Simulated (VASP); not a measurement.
Set up this calculation in VASP 6.6.1, as the native input.

* Task: single point
* Functional: PBEsol
* Potentials or basis: VASP PAW PBE potentials, release 64 (Co, Si)
* Cutoff: 520 eV
* k mesh: 10 × 10 × 8
* Occupations: gaussian, width 0.1 eV
* Spin: no spin polarisation
* Dipole correction: no
* Further INCAR settings: ALGO = Normal; EDIFF = 1e-07; NBANDS = 26

The structure of CoSi2 lies in POSCAR:

```
CoSi2
1.0
    2.5765662955      2.5765662955      0.0000000000
   -2.6637504214      2.6637504214      0.0000000000
    0.0000000000      0.0000000000      5.4114350193
Co Si
2 4
Direct
    0.0000000000      0.0000000000      0.0000000000
    0.5000000000      0.5000000000      0.5000000000
    0.0000000000      0.5000000000      0.7553187834
    0.5000000000      0.0000000000      0.7446812166
    0.5000000000      0.0000000000      0.2553187834
    0.0000000000      0.5000000000      0.2446812166
```

This cell differs from its parent crystal: uniaxial strain along a: -3.0 %, then relaxed in part.

These files were run (other wordings do the same):

INCAR

```
  PREC = Accurate
  ENCUT = 520
  EDIFF = 1E-7
  ISMEAR = 0
  SIGMA = 0.1
  LREAL = F
  LASPH = T
  NELM = 60
  ALGO = Normal
  ISIF = 2
  LWAVE = F
  LCHARG = F
  GGA = PS
  NBANDS = 26
```

KPOINTS

```
Automatic mesh
0
Gamma
  10 10 8
```

Potentials or basis: VASP PAW PBE potentials, release 64 (Co, Si).

Launch:

```bash
$ cat potpaw_PBE.64/Co/POTCAR potpaw_PBE.64/Si/POTCAR > POTCAR
$ mpirun -np 1 vasp_std > vasp.out
```

Results of the run:

```yaml
Pressure: 2.0 GPa
Band_gap_on_the_k_mesh: zero (bands 17 and 18 overlap by 3.36 eV)
```

Caveat: the cell differs from its parent crystal (uniaxial strain along a: -3.0 %, then relaxed in part); the PAW data sets were made with another functional, which shifts forces and pressure a little.

Wall time 4.2 min on 1 thread of Intel(R) Xeon(R) Platinum 8488C (Sapphire Rapids), on a shared host, peak memory 0.38 GiB.
